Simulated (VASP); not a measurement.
# Hf5H2 (P6_3/mmc) in VASP: notebook

Hf5H2 is run at these levels: PBE; tasks: relaxation of cell and atoms.

All numbers are computed with VASP 6.6.1; they aren't measurements. Logs are shortened: lines on timing, memory, paths and dates and some standing lists are left out, and cuts for length are marked.

## (1) The cell of the first run

The structure is hexagonal, space group P6_3/mmc (No. 194). Conventional cell: a = 3.213 Å, b = 3.213 Å, c = 26.592 Å, α = 90.00°, β = 90.00°, γ = 120.00°. Within 2.7 Å of Hf (site symmetry 3m) lie 1 H at 2.03 Å. Hf (site symmetry 3m) has 3 H at 2.03 Å within 2.7 Å. Within 4.1 Å of Hf (site symmetry -6m2) lie 12 Hf at 3.15 to 3.21 Å and 2 H at 3.37 Å. H (site symmetry 3m) has 4 Hf at 2.03 Å within 2.7 Å.

## (2) Relaxation of cell and atoms, PBE

The input, INCAR:

```
  PREC = Accurate
  ENCUT = 600
  EDIFF = 1E-6
  ISMEAR = 0
  SIGMA = 0.1
  LREAL = False
  LASPH = True
  NELM = 100
  ALGO = Normal
  ISIF = 3
  LWAVE = False
  LCHARG = False
  GGA = PE
  IBRION = 2
  NSW = 100
  EDIFFG = -0.01
  KPAR = 4
```

The input, KPOINTS:

```
Automatic mesh
0
Gamma
  12 12 2
```

The input, POSCAR:

```
Hf5H2
1.0
    3.2128460356      0.0000000000      0.0000000000
   -1.6064230178      2.7824062853      0.0000000000
    0.0000000000      0.0000000000     26.5918317710
Hf H
10 4
Direct
    0.3333333333      0.6666666667      0.0469034539
    0.6666666667      0.3333333333      0.1541876948
    0.3333333333      0.6666666667      0.4530965461
    0.6666666667      0.3333333333      0.3458123052
    0.3333333333      0.6666666667      0.2500000000
    0.6666666667      0.3333333333      0.9530965461
    0.3333333333      0.6666666667      0.8458123052
    0.6666666667      0.3333333333      0.5469034539
    0.3333333333      0.6666666667      0.6541876948
    0.6666666667      0.3333333333      0.7500000000
    0.3333333333      0.6666666667      0.1231485907
    0.3333333333      0.6666666667      0.3768514093
    0.6666666667      0.3333333333      0.8768514093
    0.6666666667      0.3333333333      0.6231485907
```

Potentials or basis: VASP PAW PBE potentials, release 64 (Hf_pv, H).

The run is started by

```
cat potpaw_PBE.64/Hf_pv/POTCAR potpaw_PBE.64/H/POTCAR > POTCAR
mpirun -np 4 vasp_std > vasp.out
```

OUTCAR:

```text
PREC = Accurate
   ENCUT = 600
   EDIFF = 1E-6
   ISMEAR = 0
   LREAL = False
   LASPH = True
   NELM = 100
   ISIF = 3
   GGA = PE
   IBRION = 2
   NSW = 100
   EDIFFG = -0.01

 ion  position               nearest neighbor table
   1  0.333  0.667  0.047-  11 2.03   6 3.11   6 3.11   6 3.11   2 3.40   2 3.40   2 3.40
   2  0.667  0.333  0.154-  11 2.03  11 2.03  11 2.03   5 3.15   5 3.15   5 3.15   1 3.40   1 3.40
                             1 3.40
   3  0.333  0.667  0.453-  12 2.03   8 3.11   8 3.11   8 3.11   4 3.40   4 3.40   4 3.40
   4  0.667  0.333  0.346-  12 2.03  12 2.03  12 2.03   5 3.15   5 3.15   5 3.15   3 3.40   3 3.40
                             3 3.40
   5  0.333  0.667  0.250-   2 3.15   4 3.15   2 3.15   4 3.15   2 3.15   4 3.15
   6  0.667  0.333  0.953-  13 2.03   1 3.11   1 3.11   1 3.11   7 3.40   7 3.40   7 3.40
   7  0.333  0.667  0.846-  13 2.03  13 2.03  13 2.03  10 3.15  10 3.15  10 3.15   6 3.40   6 3.40
                             6 3.40
   8  0.667  0.333  0.547-  14 2.03   3 3.11   3 3.11   3 3.11   9 3.40   9 3.40   9 3.40
   9  0.333  0.667  0.654-  14 2.03  14 2.03  14 2.03  10 3.15  10 3.15  10 3.15   8 3.40   8 3.40
                             8 3.40
  10  0.667  0.333  0.750-   7 3.15   9 3.15   7 3.15   9 3.15   7 3.15   9 3.15
  11  0.333  0.667  0.123-   1 2.03   2 2.03   2 2.03   2 2.03
  12  0.333  0.667  0.377-   3 2.03   4 2.03   4 2.03   4 2.03
  13  0.667  0.333  0.877-   6 2.03   7 2.03   7 2.03   7 2.03
  14  0.667  0.333  0.623-   8 2.03   9 2.03   9 2.03   9 2.03

  LATTYP: Found a hexagonal cell.
 ALAT       =     3.2128460356
 C/A-ratio  =     8.2767214726

  Lattice vectors:

 A1 = (   3.2128460356,   0.0000000000,   0.0000000000)
 A2 = (  -1.6064230178,   2.7824062853,   0.0000000000)
 A3 = (   0.0000000000,   0.0000000000,  26.5918317710)

Analysis of symmetry for initial positions (statically):
=====================================================================
 Subroutine PRICEL returns:
 Original cell was already a primitive cell.

 Routine SETGRP: Setting up the symmetry group for a
 hexagonal supercell.

 Subroutine GETGRP returns: Found 24 space group operations
 (whereof 12 operations were pure point group operations)
 out of a pool of 24 trial point group operations.

The static configuration has the point symmetry D_3d.
 The point group associated with its full space group is D_6h.

Analysis of symmetry for dynamics (positions and initial velocities):
=====================================================================
 Subroutine PRICEL returns:
 Original cell was already a primitive cell.

 Routine SETGRP: Setting up the symmetry group for a
 hexagonal supercell.

 Subroutine GETGRP returns: Found 24 space group operations
 (whereof 12 operations were pure point group operations)
 out of a pool of 24 trial point group operations.

The dynamic configuration has the point symmetry D_3d.
 The point group associated with its full space group is D_6h.

 Subroutine INISYM returns: Found 24 space group operations
 (whereof 12 operations are pure point group operations),
 and found     1 'primitive' translations

----------------------------------------------------------------------------------------

                                     Primitive cell

  volume of cell :     237.7162

  direct lattice vectors                    reciprocal lattice vectors
     3.212846036  0.000000000  0.000000000     0.311250520  0.179700572  0.000000000
    -1.606423018  2.782406285  0.000000000     0.000000000  0.359401143  0.000000000
     0.000000000  0.000000000 26.591831771     0.000000000  0.000000000  0.037605533

  length of vectors
     3.212846036  3.212846036 26.591831771     0.359401143  0.359401143  0.037605533

  position of ions in fractional coordinates (direct lattice)
     0.333333333  0.666666667  0.046903454
     0.666666667  0.333333333  0.154187695
     0.333333333  0.666666667  0.453096546
     0.666666667  0.333333333  0.345812305
     0.333333333  0.666666667  0.250000000
     0.666666667  0.333333333  0.953096546
     0.333333333  0.666666667  0.845812305
     0.666666667  0.333333333  0.546903454
     0.333333333  0.666666667  0.654187695
     0.666666667  0.333333333  0.750000000
     0.333333333  0.666666667  0.123148591
     0.333333333  0.666666667  0.376851409
     0.666666667  0.333333333  0.876851409
     0.666666667  0.333333333  0.623148591

  ion indices of the primitive-cell ions
   primitive index   ion index
                 1           1
                 2           2
                 3           3
                 4           4
                 5           5
                 6           6
                 7           7
                 8           8
                 9           9
                10          10
                11          11
                12          12
                13          13
                14          14

----------------------------------------------------------------------------------------

 KPOINTS: Automatic mesh

Automatic generation of k-mesh.
 Grid dimensions read from file:
 generate k-points for:   12   12    2

 Generating k-lattice:

  Cartesian coordinates                     Fractional coordinates (reciprocal lattice)
     0.025937543  0.014975048  0.000000000     0.083333333 -0.000000000  0.000000000
     0.000000000  0.029950095  0.000000000     0.000000000  0.083333333  0.000000000
     0.000000000  0.000000000  0.018802766     0.000000000  0.000000000  0.500000000

  Length of vectors
     0.029950095  0.029950095  0.018802766

  Shift w.r.t. Gamma in fractional coordinates (k-lattice)
     0.000000000  0.000000000  0.000000000

 Subroutine IBZKPT returns following result:
 ===========================================

 Found     38 irreducible k-points:

 Following reciprocal coordinates:
            Coordinates               Weight
  0.000000  0.000000  0.000000      1.000000
  0.083333  0.000000  0.000000      6.000000
  0.166667 -0.000000  0.000000      6.000000
  0.250000  0.000000  0.000000      6.000000
  0.333333  0.000000  0.000000      6.000000
  0.416667  0.000000  0.000000      6.000000
[... 16 lines left out ...]
  0.250000  0.000000  0.500000      6.000000
  0.333333  0.000000  0.500000      6.000000
 [... further k-points ...]
   k-points           NKPTS =     38   k-points in BZ     NKDIM =     38   number of bands    NBANDS=     62
   number of dos      NEDOS =    301   number of ions     NIONS =     14
   total plane-waves  NPLWV = 169344
   dimension x,y,z NGX =    28 NGY =   28 NGZ =  216
   dimension x,y,z NGXF=    56 NGYF=   56 NGZF=  432
   ions per type =              10   4
   NGX,Y,Z   is equivalent  to a cutoff of  14.49, 14.49, 13.50 a.u.
   NGXF,Y,Z  is equivalent  to a cutoff of  28.98, 28.98, 27.01 a.u.
 SYSTEM =  unknown system
   PREC   = accura    normal or accurate (medium, high low for compatibility)
   ISTART =      0    job   : 0-new  1-cont  2-samecut
   ICHARG =      2    charge: 1-file 2-atom 10-const
   ISPIN  =      1    spin polarized calculation?
   LNONCOLLINEAR =      F non collinear calculations
   LSORBIT =      F    spin-orbit coupling
   LASPH  =      T    aspherical Exc in radial PAW
   ENCUT  =  600.0 eV  44.10 Ry    6.64 a.u.   6.42  6.42 53.11*2*pi/ulx,y,z
   NELM   =    100;   NELMIN=  2; NELMDL= -5     # of ELM steps
   EDIFF  = 0.1E-05   stopping-criterion for ELM
   LREAL  =      F    real-space projection
   EDIFFG = -.1E-01   stopping-criterion for IOM
   NSW    =    100    number of steps for IOM
   IBRION =      2    ionic relax: 0-MD 1-quasi-New 2-CG
   NFREE  =      1    steps in history (QN), initial steepest desc. (CG)
   ISIF   =      3    stress and relaxation
   ISYM   =      2    0-nonsym 1-usesym 2-fastsym
   POTIM  = 0.5000    time-step for ionic-motion
   TEBEG  =    0.0;   TEEND  =   0.0 temperature during run
   PSTRESS=    0.0 pullay stress
   NELECT =     104.0000    total number of electrons
   NUPDOWN=      -1.0000    fix difference up-down
   EMIN   =  10.00;   EMAX   =-10.00  energy-range for DOS
   EFERMI =   0.00;   METHOD = LEGACY
   ISMEAR =     0;   SIGMA  =   0.10  broadening in eV -4-tet -1-fermi 0-gaus
   EFERMI_NEDOS =   21; number of points for ismear=-14 and -15
   IALGO  =     38    algorithm
   IMIX   =      4    mixing-type and parameters
     AMIX     =   0.40;   BMIX     =  1.00
     AMIX_MAG =   1.60;   BMIX_MAG =  1.00
  volume/ion in A,a.u.               =      16.98       114.58
  Fermi-wavevector in a.u.,A,eV,Ry     =   1.242796  2.348543 21.014755  1.544541
  Thomas-Fermi vector in A             =   2.377134
   LORBIT       =      0    0 simple, 1 ext, 2 COOP (PROOUT), +10 PAW based schemes
   GGA     = PE    functional components
   LHFCALC =     F    Hartree Fock is set to
   AEXX    =    0.0000 exact exchange contribution
   IVDW    =     0    specifies the selected vdW correction
   LEPSILON=     F    determine dielectric tensor
   LRPA    =     F    only Hartree local field effects (RPA)
 conjugate gradient relaxation of ions
 non-spin polarized calculation
 Gauss-broadening in eV      SIGMA  =   0.10
  energy-cutoff  :      600.00
  volume of cell :      237.72
 maximum number of plane-waves:      7999
 NGX is ok and might be reduce to    28

--------------------------------------- Ionic step        1  -------------------------------------------

 number of electron     104.0000003 magnetization

 Free energy of the ion-electron system (eV)
  ---------------------------------------------------
  ext. energy  EPLUGINS =         0.00000000
  ---------------------------------------------------
  free energy    TOTEN  =      -114.59172097 eV

  energy without entropy =     -114.53219786  energy(sigma->0) =     -114.56195941

------------------------ aborting loop because EDIFF is reached ----------------------------------------

  FORCE on cell =-STRESS in cart. coord.  units (eV):
  Direction    XX          YY          ZZ          XY          YZ          ZX
  --------------------------------------------------------------------------------------
  -------------------------------------------------------------------------------------
  Total       -0.7532678     -0.7532678     -0.7314398      0.0000000      0.0000000      0.0000000
  in kB       -5.0769308     -5.0769308     -4.9298128      0.0000000      0.0000000      0.0000000
  external PRESSURE =      -5.0278915 kB  Pullay stress =       0.0000000 kB
[... 179 lines left out ...]
--------------------------------------- Ionic step        5  -------------------------------------------

 number of electron     104.0000004 magnetization

 Free energy of the ion-electron system (eV)
  ---------------------------------------------------
  ext. energy  EPLUGINS =         0.00000000
  ---------------------------------------------------
  free energy    TOTEN  =      -114.59440305 eV

  energy without entropy =     -114.53532444  energy(sigma->0) =     -114.56486375

 E-fermi :   4.7242     XC(G=0): -11.2063

 val. band max:        4.7225190733   @ k =   0.3333   0.0000   0.0000
 cond. band min:       4.7309914110   @ k =   0.3333   0.3333   0.5000
 fundamental gap:      0.0084723377
 Fermi energy:         4.7242426396

 k-point     1 :       0.0000    0.0000    0.0000
  band No.  band energies     occupation
      1     -26.2993      2.00000
      2     -26.2589      2.00000
      3     -26.2194      2.00000
      4     -26.1255      2.00000
      5     -26.0173      2.00000
      6     -25.9172      2.00000
[... 1549 lines left out ...]
     61       6.0436      0.00000
     62       6.0436      0.00000

 [... further k-points ...]

------------------------ aborting loop because EDIFF is reached ----------------------------------------

  FORCE on cell =-STRESS in cart. coord.  units (eV):
  Direction    XX          YY          ZZ          XY          YZ          ZX
  --------------------------------------------------------------------------------------
  -------------------------------------------------------------------------------------
  Total        0.0104738      0.0104738     -0.0017392      0.0000000     -0.0000000      0.0000000
  in kB        0.0708944      0.0708944     -0.0117719      0.0000000     -0.0000000      0.0000000
  external PRESSURE =       0.0433390 kB  Pullay stress =       0.0000000 kB
[... 29 lines left out ...]
  FREE ENERGIE OF THE ION-ELECTRON SYSTEM (eV)
  ---------------------------------------------------
  free  energy   TOTEN  =      -114.5944030494 eV

  energy  without entropy=     -114.5353244417  energy(sigma->0) =     -114.56486375

 reached required accuracy - stopping structural energy minimisation
```

Run time: 21 min. Hardware: 4 MPI ranks of Intel Xeon Platinum 8259CL at 2.50GHz (Skylake/Cascade Lake), shared host; peak memory 0.79 GiB.

Results:

```yaml
Free_energy: -114.5944 eV
Relaxed_volume: 16.91 Å³/atom
Relaxed_cell: a = 3.208 Å, b = 3.208 Å, c = 26.556 Å, α = 90.00°, β = 90.00°, γ = 120.00°
Space_group_after_relaxing_to_0.1_Å: P6_3/mmc (No. 194)
Energy_gained_by_relaxing: 0.2 meV/atom
Ionic_steps: 5
Pressure_after_relaxing: 0.0 GPa
Largest_force_after_relaxing: 0.008 eV/Å
Band_gap_on_the_k_mesh: zero (bands 52 and 53 overlap by 1.63 eV)
```

Forces in eV/Å, atoms in the order of the input:
```
Hf   0.000  0.000  0.002
Hf   0.000  0.000  0.004
Hf   0.000  0.000 -0.002
Hf   0.000  0.000 -0.004
Hf   0.000  0.000  0.000
Hf   0.000  0.000 -0.002
Hf   0.000  0.000 -0.004
Hf   0.000  0.000  0.002
Hf   0.000  0.000  0.004
Hf   0.000  0.000  0.000
H    0.000  0.000 -0.008
H    0.000  0.000  0.008
H    0.000  0.000  0.008
H    0.000  0.000 -0.008
```

Step by step:
| step | energy change (eV) | largest force (eV/Å) | pressure (GPa) | volume (Å³) |
| --- | --- | --- | --- | --- |
| 1 | 0.0000 | 0.0773 | -0.50 | 237.72 |
| 2 | -0.0015 | 0.0218 | 0.40 | 235.89 |
| 3 | -0.0023 | 0.0427 | 0.07 | 236.55 |
| 4 | -0.0026 | 0.0151 | 0.02 | 236.65 |
| 5 | -0.0027 | 0.0080 | 0.00 | 236.70 |

Final structure:
```cif
data_structure
_symmetry_space_group_name_H-M 'P 1'
_symmetry_Int_Tables_number 1
_cell_length_a 3.2081
_cell_length_b 3.2081
_cell_length_c 26.5562
_cell_angle_alpha 90.000
_cell_angle_beta 90.000
_cell_angle_gamma 120.000
_cell_volume 236.70
loop_
_atom_site_label
_atom_site_type_symbol
_atom_site_fract_x
_atom_site_fract_y
_atom_site_fract_z
_atom_site_occupancy
Hf1 Hf 0.33333 0.66667 0.04668 1
Hf2 Hf 0.66667 0.33333 0.15429 1
Hf3 Hf 0.33333 0.66667 0.45332 1
Hf4 Hf 0.66667 0.33333 0.34571 1
Hf5 Hf 0.33333 0.66667 0.25000 1
Hf6 Hf 0.66667 0.33333 0.95332 1
Hf7 Hf 0.33333 0.66667 0.84571 1
Hf8 Hf 0.66667 0.33333 0.54668 1
Hf9 Hf 0.33333 0.66667 0.65429 1
Hf10 Hf 0.66667 0.33333 0.75000 1
H1 H 0.33333 0.66667 0.12315 1
H2 H 0.33333 0.66667 0.37685 1
H3 H 0.66667 0.33333 0.87685 1
H4 H 0.66667 0.33333 0.62315 1
```

Levels at points of the mesh, in eV from the Fermi level:
```csv
k point,band 50,band 51,band 52,band 53,band 54,band 55
"(0.00, 0.00, 0.00)",0.84,0.86,0.86,0.89,0.89,0.89
"(0.50, 0.00, 0.00)",-1.04,-0.19,0.03,0.36,0.66,0.94
"(0.00, 0.00, 0.50)",0.84,0.84,0.84,0.89,0.89,0.89
"(0.50, 0.00, 0.50)",-1.12,-0.10,-0.10,0.52,0.52,1.01
```

Caveat: spin-orbit coupling is left out, which moves the levels of the heavy elements.

(Continued in part 2 of 2.)

The gap in the log of VASP goes by the Fermi energy; the results here count the filled bands.